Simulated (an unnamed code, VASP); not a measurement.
# Pd in VASP and in the unnamed code

File INCAR:

```
ALGO = Normal
EDIFF = 1E-6
ENCUT = 520
GGA = CA
ISIF = 2
ISMEAR = -1
ISPIN = 2
LASPH = True
LCHARG = False
LMAXMIX = 4
LORBIT = 11
LREAL = False
LWAVE = False
MAGMOM = 0.5
NBANDS = 15
NELM = 150
PREC = Accurate
SIGMA = 0.05
```

File KPOINTS:

```
k-points
0
Gamma
  23 23 23
```

The input POSCAR:

```
Pd
1.0
    0.0000000000      1.9942055019      1.9942055019
    1.9942055019      0.0000000000      1.9942055019
    1.9942055019      1.9942055019      0.0000000000
Pd
1
Direct
    0.0000000000      0.0000000000      0.0000000000
```

Input for the unnamed code:

```yaml
crystal:
  lattice:
    - [0.0, 1.9942054935, 1.9942054935]
    - [1.9942054935, 0.0, 1.9942054935]
    - [1.9942054935, 1.9942054935, 0.0]
  atoms:
    - { symbol: Pd, position: [0.0, 0.0, 0.0], spin: 0.5 }
hamiltonian:
  xc: lda
  pseudopotentials:
    kind: paw
    paw:
      Pd: "pseudopotentials/Pd.paw"
basis:
  ecutwfc: 420
  fft_grid_basis: typed
kpoints:
  mp_grid: { grid: [23, 23, 23], shift: [0, 0, 0] }
magnetization:
  spin_polarized: true
scf:
  occupations: { method: fermi_dirac, width: 0.05 }
output:
  stress: true
```

Alike in both runs: task single point; functional LDA; k mesh 23 × 23 × 23; occupations fermi-dirac, width 0.05 eV; collinear spin.

|  | VASP | unnamed code |
| --- | --- | --- |
| version | VASP 6.6.1 | unnamed code |
| potentials or method | VASP PAW LDA potentials, release 64 (Pd), cutoff 520 eV | plane waves (420 eV) with PAW, scalar-relativistic |
| valence electrons in the cell | 10 | 18 |

|  | VASP | unnamed code | unnamed code less VASP |
| --- | --- | --- | --- |
| pressure (GPa) | -18.8 | -19.1 | -0.23 |
| net moment per atom (μB) | 0.01 | 0.00 | -0.010 |

LDA's correlation is that of Perdew and Zunger in VASP and of Perdew and Wang (1992) in the unnamed code. VASP's potentials hold 10 valence electrons a cell and the unnamed code's 18, so a difference there can come from the potentials and not from the codes. The unnamed code's warnings: seeded moment not kept.
